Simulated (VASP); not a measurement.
**MgSi11N15 (a cell with a defect): single point with LDA**

MgSi11N15 (a cell with a defect):

```
CELL_PARAMETERS angstrom
7.66339 0.00000 0.00000
-3.83169 6.63669 0.00000
0.00000 0.00000 5.85228
ATOMIC_POSITIONS crystal
Si 0.26381 0.85134 0.37256
Si 0.40257 0.25264 0.12976
Si 0.83685 0.59239 0.13049
Si 0.16698 0.42186 0.37111
Si 0.60077 0.76114 0.36845
Si 0.77172 0.17443 0.12602
Si 0.25441 0.84509 0.88458
Si 0.87115 0.66162 0.62799
Si 0.16759 0.42031 0.88144
Si 0.59795 0.76083 0.88108
Si 0.77462 0.14887 0.62029
N 0.34607 0.68368 0.37772
N 0.66573 0.33433 0.13526
N 0.99342 0.70447 0.37652
N 0.32596 0.99249 0.12659
N 0.66777 0.68262 0.12429
N 0.30484 0.30993 0.35396
N 0.01978 0.37606 0.12529
N 0.74451 0.02084 0.36291
N 0.34308 0.68194 0.87303
N 0.98713 0.69739 0.88211
N 0.57421 0.18592 0.59084
N 0.66639 0.68624 0.62566
N 0.31166 0.31611 0.90446
N 0.02250 0.35140 0.62632
N 0.72758 0.02280 0.88077
Mg 0.34507 0.21175 0.63111
```

```json
{
  "Program": "VASP 6.6.1",
  "Task": "single point",
  "Functional": "LDA",
  "Potentials or basis": "VASP PAW LDA potentials, release 64 (Si, N, Mg)",
  "Cutoff": "520 eV",
  "k mesh": "1 × 1 × 1, shifted",
  "Occupations": "fermi-dirac, width 0.01 eV",
  "Spin": "no spin polarisation"
}
```

| Quantity | Value |
| --- | --- |
| Largest force | 0.431 eV/Å |

Forces on the atoms (eV/Å):
```
Si  -0.116 -0.182 -0.281
Si  -0.231  0.142  0.220
Si  -0.121 -0.022 -0.046
Si   0.139 -0.057  0.080
Si   0.107 -0.016 -0.046
Si   0.180  0.030 -0.018
Si   0.050 -0.282  0.322
Si   0.048  0.020 -0.026
Si  -0.074  0.125 -0.098
Si  -0.025 -0.105  0.063
Si   0.030  0.143 -0.117
N   -0.034 -0.017  0.014
N    0.112  0.131 -0.153
N    0.065 -0.090  0.152
N    0.004 -0.182 -0.091
N   -0.033  0.041 -0.008
N    0.039  0.037 -0.158
N   -0.082 -0.140  0.024
N   -0.237  0.052  0.014
N   -0.054  0.044  0.063
N    0.159  0.084 -0.220
N    0.092 -0.073  0.129
N    0.001  0.192  0.031
N    0.048 -0.122  0.133
N   -0.062 -0.072  0.032
N   -0.091  0.118  0.105
Mg   0.086  0.201 -0.121
```

Levels at points of the mesh, in eV from the Fermi level:
```tsv
k point	band 57	band 58	band 59	band 60	band 61	band 62	band 63	band 64
(0.25, 0.25, 0.25)	-0.77	-0.51	-0.46	-0.13	0.13	2.29	2.69	3.89
```

It took 3.1 min on 1 thread of Intel(R) Xeon(R) Processor (Emerald Rapids) (shared host), peak memory 0.38 GiB.

Caveat: the cell carries a net charge on a neutralising background, which shifts energy and pressure; the cell is charged against a uniform background, so pressure and absolute levels hang on convention.
